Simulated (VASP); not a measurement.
Write the native input for VASP 6.6.1 that does the following.

* Task: relaxation of cell and atoms
* Functional: PBE
* Potentials or basis: VASP PAW PBE potentials, release 64 (Ge_d, F_h)
* Cutoff: 1350 eV
* k mesh: 6 × 6 × 4
* Occupations: gaussian, width 0.1 eV
* Spin: no spin polarisation
* Dipole correction: no
* Further INCAR settings: ALGO = Normal; EDIFF = 1e-07; IBRION = 2; EDIFFG = -0.04; NSW = 90; ISIF = 3

The structure of Ge2F lies in POSCAR:

```
Ge2F
1.0
    3.5373951200      0.0000000000      0.0000000000
   -1.7686975600      3.0634740400      0.0000000000
    0.0000000000      0.0000000000      3.9204250800
Ge F
2 1
Direct
    0.3333333300      0.6666666700      0.5000000000
    0.6666666700      0.3333333300      0.5000000000
    0.0000000000      0.0000000000      0.0000000000
```

The cell was generated, and may not be a known phase.

The input as run:

INCAR

```
SYSTEM = Ge2F
ALGO = Normal
EDIFF = 1E-7
EDIFFG = -0.04
ENCUT = 1350
GGA = PE
GGA_COMPAT = .FALSE.
IBRION = 2
ISIF = 3
ISMEAR = 0
LASPH = .TRUE.
LCHARG = .FALSE.
LREAL = .FALSE.
LWAVE = .FALSE.
NELM = 120
NELMIN = 4
NSW = 90
PREC = Accurate
SIGMA = 0.1
```

KPOINTS

```
k-points
0
G
  6 6 4
  0 0 0
```

Potentials or basis: VASP PAW PBE potentials, release 64 (Ge_d, F_h).

Launch:

```bash
$ cat potpaw_PBE.64/Ge_d/POTCAR potpaw_PBE.64/F_h/POTCAR > POTCAR
$ mpirun -np 1 vasp_std > vasp.out
```

Results of the run:

- Relaxed volume: 15.65 Å³/atom
- Relaxed cell: a = 4.595 Å, b = 4.595 Å, c = 2.569 Å, α = 90.00°, β = 90.00°, γ = 120.00°
- Space group after relaxing (to 0.1 Å): P6/mmm (No. 191)
- Energy gained by relaxing: 1138.5 meV/atom
- Ionic steps: 19
- Pressure after relaxing: 0.0 GPa
- Band gap on the k mesh: zero (an odd number of electrons rules out a gap without spin polarisation)

Caveat: the k points lie up to 0.61 Å⁻¹ apart in the final cell, too coarse for converged energies and pressures of a metal; a cell axis changed by over 15 % at a fixed basis, so the end point is rough; an odd number of electrons without spin polarisation forces a metal; a magnetic or distorted state may lie lower.

It took 31 min on 1 thread of AMD EPYC 7R43 64-Core Processor (Zen 3) (shared host), peak memory 0.33 GiB.
